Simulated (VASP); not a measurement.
Here is a VASP 6.6.1 calculation.

Contents of INCAR:

```
SYSTEM = Be2CdO3
PREC = Accurate ; ENCUT = 700
EDIFF = 1E-6 ; ISMEAR = 0
SIGMA = 0.15 ; LREAL = .FALSE.
LASPH = .TRUE. ; NELM = 120
ALGO = Normal ; ISIF = 2
LWAVE = .FALSE. ; LCHARG = .TRUE.
GGA = PE ; LELF = .TRUE.
LVHAR = .TRUE. ; NBANDS = 30
GGA_COMPAT = .FALSE.
```

The input KPOINTS:

```
Automatic mesh
0
G
  5 5 2
  0 0 0
```

Contents of POSCAR:

```
Be2CdO3
1.0
    2.8062102696      0.0000000000      0.0000000000
   -1.4031051348      2.4302493818      0.0000000000
    0.0000000000      0.0000000000      7.3764065526
Be Cd O
2 1 3
Direct
    0.3333333333      0.6666666667      0.1429578915
    0.6666666667      0.3333333333      0.8570421085
    0.0000000000      0.0000000000      0.5000000000
    0.3333333333      0.6666666667      0.7269980373
    0.6666666667      0.3333333333      0.2730019627
    0.0000000000      0.0000000000      0.0000000000
```

Potentials or basis: VASP PAW PBE potentials, release 64 (Be, Cd_sv_GW, O).

Run with:

```bash
$ cat potpaw_PBE.64/Be/POTCAR potpaw_PBE.64/Cd_sv_GW/POTCAR potpaw_PBE.64/O/POTCAR > POTCAR
$ mpirun -np 1 vasp_std > vasp.out
```

(1) Predict the pressure.

(2) Estimate the largest force.

(3) Estimate the band gap on the k mesh.

## Answers

(1) -0.3 GPa.

(2) 0.018 eV/Å.

(3) 1.61 eV (least direct gap 2.15 eV).

Caveat: the k points lie up to 0.52 Å⁻¹ apart.

The PBE single point behind this (6 atoms in its input) needed 25 s of wall time on one MPI rank of Intel Xeon Platinum 8488C (Sapphire Rapids). The host was shared with other jobs.
